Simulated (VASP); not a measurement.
# SiSeS in VASP: further runs, part 2 of 2

VASP 6.6.1. The steps go on from the part before.

### 4 Single point, PBE+D3(BJ)

This run uses another cell than the first one.

The input, INCAR:

```
SYSTEM = SiSeS
ALGO     = Normal         ! electronic algorithm
DIPOL    = 0.5 0.5 0.500
EDIFF    = 1E-6           ! SCF threshold, eV
ENCUT    = 400            ! plane-wave cutoff, eV
GGA      = PE             ! functional
GGA_COMPAT= .False.      
IDIPOL   = 3            
ISIF     = 2              ! what is computed and relaxed
ISMEAR   = 0              ! smearing method
IVDW     = 12             ! dispersion correction
LASPH    = .True.         ! aspherical terms in the spheres
LCHARG   = .True.         ! write CHGCAR
LDIPOL   = .True.       
LELF     = .True.         ! ELF
LREAL    = .False.        ! projectors in reciprocal space
LVACPOTAV= .True.       
LVHAR    = .True.       
LWAVE    = .False.        ! write WAVECAR
NBANDS   = 15             ! bands
NELM     = 120            ! most SCF steps
NELMDL   = -8           
PREC     = Accurate       ! precision mode
SIGMA    = 0.05           ! smearing width, eV
```

The input, KPOINTS:

```
k-points
0
Gamma
  12 12 1
  0 0 0
```

The input, POSCAR:

```
SiSeS
1.0
    3.3719364921      0.0000000000      0.0000000000
   -1.6859682461      2.9201826621      0.0000000000
    0.0000000000      0.0000000000     19.5970409175
Si S Se
1 1 1
Direct
    0.0000000000      0.0000000000      0.5025872807
    0.3333333333      0.6666666667      0.5692016203
    0.6666666667      0.3333333333      0.4282110990
```

The run is started by

```
cat potpaw_PBE.64/Si/POTCAR potpaw_PBE.64/S/POTCAR potpaw_PBE.64/Se/POTCAR > POTCAR
mpirun -np 1 vasp_std > vasp.out
```

Wall time 55 s (1 thread of Intel Xeon Platinum 8375C at 2.90GHz (Ice Lake), shared host); peak memory 0.27 GiB.

It converged, with:

- Free energy: -15.0723 eV
- Largest force: 0.054 eV/Å
- Band gap on the k mesh: 0.63 eV (least direct gap 1.42 eV)
- Dispersion energy per atom: -0.266 eV

Forces in eV/Å, atoms in the order of the input:
```
Si   0.000  0.000  0.054
S    0.000  0.000 -0.030
Se   0.000  0.000 -0.024
```

Levels at points of the mesh, in eV from the valence-band top:
```csv
k point,band 5,band 6,band 7,band 8,band 9,band 10,band 11,band 12
"(0.00, 0.00, 0.00)",-1.25,-1.25,-0.03,-0.03,2.76,3.97,4.55,4.55
"(0.50, 0.00, 0.00)",-3.31,-3.06,-1.45,-0.80,0.63,4.32,4.88,5.72
```

### 5 Single point, PBE+D3(BJ)

The input, INCAR:

```
ALGO = Normal
DIPOL = 0.5 0.5 0.501
EDIFF = 1E-6
ENCUT = 400
GGA = PE
GGA_COMPAT = F
IDIPOL = 3
ISIF = 2
ISMEAR = 0
IVDW = 12
LASPH = T
LCHARG = T
LDIPOL = T
LELF = T
LREAL = F
LVACPOTAV = T
LVHAR = T
LWAVE = F
NBANDS = 15
NELM = 120
NELMDL = -8
PREC = Accurate
SIGMA = 0.05
```

The input, KPOINTS:

```
k-points
0
Gamma
  36 36 1
```

The input, POSCAR:

```
SiSeS
1.0
    3.3719364921      0.0000000000      0.0000000000
   -1.6859682461      2.9201826621      0.0000000000
    0.0000000000      0.0000000000     19.7629970161
Si S Se
1 1 1
Direct
    0.0000000000      0.0000000000      0.5038483317
    0.3333333333      0.6666666667      0.5699032898
    0.6666666667      0.3333333333      0.4300967102
```

Potentials or basis: VASP PAW PBE potentials, release 64 (Si, S, Se).

The run is started by

```
cat potpaw_PBE.64/Si/POTCAR potpaw_PBE.64/S/POTCAR potpaw_PBE.64/Se/POTCAR > POTCAR
mpirun -np 1 vasp_std > vasp.out
```

OUTCAR:

```text
EDIFF = 1E-6
   ENCUT = 400
   GGA = PE
   ISIF = 2
   ISMEAR = 0
   IVDW = 12
   LASPH = T
   LREAL = F
   NELM = 120
   NELMDL = -8
   PREC = Accurate
 IVDW          = 12

 ion  position               nearest neighbor table
   1  0.000  0.000  0.504-   2 2.34   2 2.34   2 2.34   3 2.43   3 2.43   3 2.43
   2  0.333  0.667  0.570-   1 2.34   1 2.34   1 2.34
   3  0.667  0.333  0.430-   1 2.43   1 2.43   1 2.43

  LATTYP: Found a hexagonal cell.
 ALAT       =     3.3719364921
 C/A-ratio  =     5.8610229055

  Lattice vectors:

 A1 = (   3.3719364921,   0.0000000000,   0.0000000000)
 A2 = (  -1.6859682461,   2.9201826621,   0.0000000000)
 A3 = (   0.0000000000,   0.0000000000,  19.7629970161)

Analysis of symmetry for initial positions (statically):
=====================================================================
 Subroutine PRICEL returns:
 Original cell was already a primitive cell.

 Routine SETGRP: Setting up the symmetry group for a
 hexagonal supercell.

 Subroutine GETGRP returns: Found  6 space group operations
 (whereof  6 operations were pure point group operations)
 out of a pool of 24 trial point group operations.

[... 187 lines left out ...]
     12       2.0989      0.00000
     13       2.6442      0.00000
     14       3.0082      0.00000
[... 401 lines left out ...]
      2     -15.4094      2.00000
      3      -8.4352      2.00000
      4      -5.6310      2.00000
      5      -4.5603      2.00000
      6      -4.0100      2.00000
      7      -3.8658      2.00000
      8      -2.5501      2.00000
      9       0.6246      0.00000
     10       2.0053      0.00000
     11       2.6004      0.00000
     12       3.0063      0.00000
     13       3.2167      0.00000
     14       3.6353      0.00000
     15       4.0907      0.00000

 [... further k-points ...]

------------------------ aborting loop because EDIFF is reached ----------------------------------------

 Edisp (eV)   -0.79808

 E8    (eV) :    -0.3377

  FORCE on cell =-STRESS in cart. coord.  units (eV):
  Direction    XX          YY          ZZ          XY          YZ          ZX
  --------------------------------------------------------------------------------------
  -------------------------------------------------------------------------------------
  Total       0.04098     0.04098    -0.02467    -0.00000     0.00000     0.00000
  in kB       0.33737     0.33737    -0.20310    -0.00000     0.00000     0.00000
  external pressure =        0.16 kB  Pullay stress =        0.00 kB

 VOLUME and BASIS-vectors are now :
 -----------------------------------------------------------------------------
  energy-cutoff  :      400.00
  volume of cell :      194.60
      direct lattice vectors                 reciprocal lattice vectors
     3.371936492  0.000000000  0.000000000     0.296565491  0.171222166  0.000000000
    -1.685968246  2.920182662  0.000000000     0.000000000  0.342444332  0.000000000
     0.000000000  0.000000000 19.762997016     0.000000000  0.000000000  0.050599613

 POSITION                                       TOTAL-FORCE (eV/Angst)
 -----------------------------------------------------------------------------------
      0.00000      0.00000      9.95755        -0.000000      0.000000      0.054568
     -0.00000      1.94679     11.26300        -0.000000      0.000000     -0.029961
      1.68597      0.97339      8.50000         0.000000     -0.000000     -0.024607
 -----------------------------------------------------------------------------------
    total drift:                               -0.000000     -0.000000      0.000169

  FREE ENERGIE OF THE ION-ELECTRON SYSTEM (eV)
  ---------------------------------------------------
  free  energy   TOTEN  =       -15.0724269665 eV

  energy  without entropy=      -15.0724269665  energy(sigma->0) =      -15.07242697

 vacuum level on the upper side and lower side of the slab         3.405         3.095
```

OSZICAR:

```text
N       E                     dE             d eps       ncg     rms          rms(c)
DAV:   1     0.990596536360E+02    0.99060E+02   -0.45482E+03  3810   0.631E+02
DAV:   2    -0.370299151172E+01   -0.10276E+03   -0.93356E+02  6362   0.136E+02
DAV:   3    -0.142470137505E+02   -0.10544E+02   -0.10370E+02  5015   0.520E+01
[... 17 lines left out ...]
DAV:  21    -0.142743409370E+02   -0.62505E-05   -0.14619E-07  4110   0.150E-03    0.494E-04
DAV:  22    -0.142743443310E+02   -0.33940E-05   -0.36400E-07  4411   0.157E-03    0.524E-04
DAV:  23    -0.142743461513E+02   -0.18202E-05   -0.27484E-08  4397   0.655E-04    0.271E-04
DAV:  24    -0.142743496011E+02   -0.34498E-05   -0.91333E-08  4138   0.916E-04    0.450E-04
DAV:  25    -0.142743504482E+02   -0.84711E-06   -0.25144E-08  4152   0.481E-04
   1 F= -.15072427E+02 E0= -.15072427E+02  d E =-.121661E-16
```

Run time: 5.6 min. Hardware: 1 thread of Intel Xeon Platinum 8375C at 2.90GHz (Ice Lake), shared host; peak memory 0.46 GiB.

Results:

```
Free energy                : -15.0724 eV
Largest force              : 0.055 eV/Å
Band gap on the k mesh     : 0.63 eV (least direct gap 1.42 eV)
Dispersion energy per atom : -0.266 eV
```

Forces on the atoms (eV/Å):
```
Si   0.000  0.000  0.055
S    0.000  0.000 -0.030
Se   0.000  0.000 -0.025
```

Levels at points of the mesh, in eV from the valence-band top:
| k point | band 6 | band 7 | band 8 | band 9 | band 10 | band 11 |
| --- | --- | --- | --- | --- | --- | --- |
| (0.00, 0.00, 0.00) | -1.25 | -0.03 | -0.03 | 2.76 | 3.97 | 4.55 |
| (0.50, 0.00, 0.00) | -3.06 | -1.45 | -0.80 | 0.63 | 4.32 | 4.88 |

### 6 Relaxation of the atoms, PBE+D3(BJ)

The input, INCAR:

```
ALGO = Normal
DIPOL = 0.5 0.5 0.501
EDIFF = 1E-7
EDIFFG = -0.04
ENCUT = 450
GGA = PE
GGA_COMPAT = False
IBRION = 2
IDIPOL = 3
ISIF = 2
ISMEAR = 0
IVDW = 12
LASPH = True
LCHARG = False
LDIPOL = True
LREAL = False
LWAVE = False
NELM = 120
NELMDL = -8
NELMIN = 4
NSW = 60
PREC = Accurate
SIGMA = 0.05
```

The input, KPOINTS:

```
k-points
0
Gamma
  9 9 1
```

POSCAR is that of step 5.

Potentials or basis: VASP PAW PBE potentials, release 64 (Si, S, Se).

The run is started by

```
cat potpaw_PBE.64/Si/POTCAR potpaw_PBE.64/S/POTCAR potpaw_PBE.64/Se/POTCAR > POTCAR
mpirun -np 1 vasp_std > vasp.out
```

It took 47 s on 1 thread of Intel Xeon Platinum 8375C at 2.90GHz (Ice Lake), shared host; peak memory 0.29 GiB.

Results (log left out):

```yaml
Free_energy: -15.0714 eV
Energy_gained_by_relaxing: 0.0 meV/atom
Ionic_steps: 2
Largest_force_after_relaxing: 0.030 eV/Å
Band_gap_on_the_k_mesh: 0.70 eV (least direct gap 1.47 eV)
Dispersion_energy_per_atom: -0.266 eV
```

Forces in eV/Å, atoms in the order of the input:
```
Si   0.000  0.000 -0.030
S    0.000  0.000  0.012
Se   0.000  0.000  0.018
```

Final structure:
```cif
data_structure
_symmetry_space_group_name_H-M 'P 1'
_symmetry_Int_Tables_number 1
_cell_length_a 3.3719
_cell_length_b 3.3719
_cell_length_c 19.7630
_cell_angle_alpha 90.000
_cell_angle_beta 90.000
_cell_angle_gamma 120.000
_cell_volume 194.60
loop_
_atom_site_label
_atom_site_type_symbol
_atom_site_fract_x
_atom_site_fract_y
_atom_site_fract_z
_atom_site_occupancy
Si1 Si 0.00000 0.00000 0.50397 1
S1 S 0.33333 0.66667 0.56982 1
Se1 Se 0.66667 0.33333 0.43005 1
```

Levels at points of the mesh, in eV from the valence-band top:
```
           k point  band 5  band 6  band 7  band 8  band 9  band 10  band 11  band 12
(0.00, 0.00, 0.00)   -1.28   -1.28   -0.02   -0.02    2.74     3.96     4.54     4.54
```

### 7 Summary

```csv
task,cell,k mesh,cutoff (eV),gap on the mesh (eV),largest force (eV/Å)
single point,"a = 3.372, b = 3.372, c = 19.763 Å, angles 90.0, 90.0, 120.0°, 3 atoms, atomic positions A",9 × 9 × 1,400,0.72,0.05
single point,"a = 3.062, b = 3.062, c = 19.597 Å, angles 90.0, 90.0, 120.0°, 3 atoms, atomic positions B",12 × 12 × 1,400,0.72,5.05
single point,"a = 3.372, b = 3.372, c = 19.597 Å, angles 90.0, 90.0, 120.0°, 3 atoms, atomic positions A",12 × 12 × 1,400,0.63,0.05
single point,"a = 3.372, b = 3.372, c = 19.763 Å, angles 90.0, 90.0, 120.0°, 3 atoms, atomic positions A",36 × 36 × 1,400,0.63,0.05
relaxation of the atoms,"atoms relaxed from a = 3.372, b = 3.372, c = 19.763 Å, angles 90.0, 90.0, 120.0°, 3 atoms, atomic positions A",9 × 9 × 1,450,0.70,0.03
```

Alike in all rows: level PBE+D3(BJ); potentials or basis VASP PAW PBE potentials, release 64 (Si, S, Se); no spin polarisation; smearing gaussian 0.05 eV.

Total energies depend on the potentials used, so only differences within one code and one set of settings carry meaning.
